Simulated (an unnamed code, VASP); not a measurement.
**Two plane-wave programs on Co2Sn**

The input INCAR:

```
SYSTEM = Co2Sn
PREC     = Accurate       ! precision mode
ENCUT    = 600            ! plane-wave cutoff, eV
EDIFF    = 1E-7           ! SCF threshold, eV
ISMEAR   = 0              ! smearing method
SIGMA    = 0.1            ! smearing width, eV
LREAL    = .FALSE.        ! projectors in reciprocal space
LASPH    = .TRUE.         ! aspherical terms in the spheres
NELM     = 200            ! most SCF steps
ALGO     = Normal         ! electronic algorithm
ISIF     = 3              ! what is computed and relaxed
LWAVE    = .FALSE.        ! write WAVECAR
LCHARG   = .FALSE.        ! write CHGCAR
ISPIN    = 2              ! spin polarisation
MAGMOM   = 3 3 3 3 0 0    ! initial moments
LORBIT   = 11             ! projections on sites
LMAXMIX  = 4              ! l up to which the mixer works
GGA      = PE             ! functional
IBRION   = 2              ! ionic algorithm
NSW      = 90             ! ionic steps
EDIFFG   = -0.04          ! ionic threshold
GGA_COMPAT= .FALSE.      
NELMIN   = 4
```

Contents of KPOINTS:

```
regular mesh
0
G
  4 4 4
  0 0 0
```

Contents of POSCAR:

```
Co2Sn
1.0
    4.2913976200      0.0000000000      0.0000000000
    0.0000000000      4.2913976200      0.0000000000
    0.0000000000      0.0000000000      5.1461028900
Co Sn
4 2
Direct
    0.0000000000      0.5000000000      0.0000000000
    0.5000000000      0.0000000000      0.5000000000
    0.0000000000      0.0000000000      0.0000000000
    0.0000000000      0.0000000000      0.5000000000
    0.5000000000      0.5000000000      0.0000000000
    0.5000000000      0.5000000000      0.5000000000
```

Input for the unnamed code:

```yaml
crystal:
  lattice:
    - [4.29139762, 0.0, 0.0]
    - [0.0, 4.29139762, 0.0]
    - [0.0, 0.0, 5.14610289]
  atoms:
    - { symbol: Co, position: [0.0, 0.5, 0.0], spin: 3.0 }
    - { symbol: Co, position: [0.5, 0.0, 0.5], spin: 3.0 }
    - { symbol: Co, position: [0.0, 0.0, 0.0], spin: 3.0 }
    - { symbol: Co, position: [0.0, 0.0, 0.5], spin: 3.0 }
    - { symbol: Sn, position: [0.5, 0.5, 0.0] }
    - { symbol: Sn, position: [0.5, 0.5, 0.5] }
basis:
  ecutwfc: 420
kpoints:
  mp_grid: { grid: [4, 4, 4] }
hamiltonian:
  xc: pbe
scf:
  occupations: { method: gaussian, width: 0.1 }
  lower_state_search: "off"
output:
  forces: true
  stress: true
  eigenvalues: true
  populations: true
magnetization:
  spin_polarized: true
relax:
  adjacent_minimum: "off"
  f_tol: 0.04
  max_steps: 70
  cell: { stress_tol: 0.4 }
```

Alike in both runs: task relaxation of cell and atoms; functional PBE; k mesh 4 × 4 × 4; occupations gaussian, width 0.1 eV; collinear spin.

```csv
,VASP,unnamed code
version,VASP 6.6.1,unnamed code
potentials or method,"VASP PAW PBE potentials, release 64 (Co, Sn_d), cutoff 600 eV","scalar-relativistic, plane waves, PAW"
valence electrons in the cell,64,96
```

The unnamed code gave:

* gap on the k mesh at the Fermi level, each at its own relaxed structure (eV): none
* net moment per atom (μB): 1.10
* size of the moment on the site where the two differ most (μB): 0.01
* relaxed volume (Å³/atom): 20.44
* relaxed length of the cell vector where the two differ most in proportion (Å): 5.477

Problem. What did VASP give for the same quantities?

Solution. gap on the k mesh at the Fermi level, each at its own relaxed structure (eV): none; net moment per atom (μB): 1.08; size of the moment on the site where the two differ most (μB): 0.03; relaxed volume (Å³/atom): 20.45; relaxed length of the cell vector where the two differ most in proportion (Å): 5.475.

Site moments also hang on the region over which each program counts them. A gap of «none» marks a metal or a gap that the smearing closes. VASP's potentials hold 64 valence electrons a cell and the unnamed code's 96, so a difference there can come from the potentials and not from the codes.

The k mesh is coarse, so the values compare programs but aren't converged. Noted on VASP's run: the volume moved by over 15 %.

Run times:

- unnamed code: 74 s of wall time on 4 threads of an Intel Xeon at 2.7 GHz, started by `dft run input.yaml --threads 4 --pin off --max-ram 8192MiB --backend cpu --events-out ev --progress --plain --runs-dir out`.

Each time is that of a single run on a shared host, so it is rough. The unnamed code's time covers its whole relaxation, of 9 steps. The unnamed code was a development build.
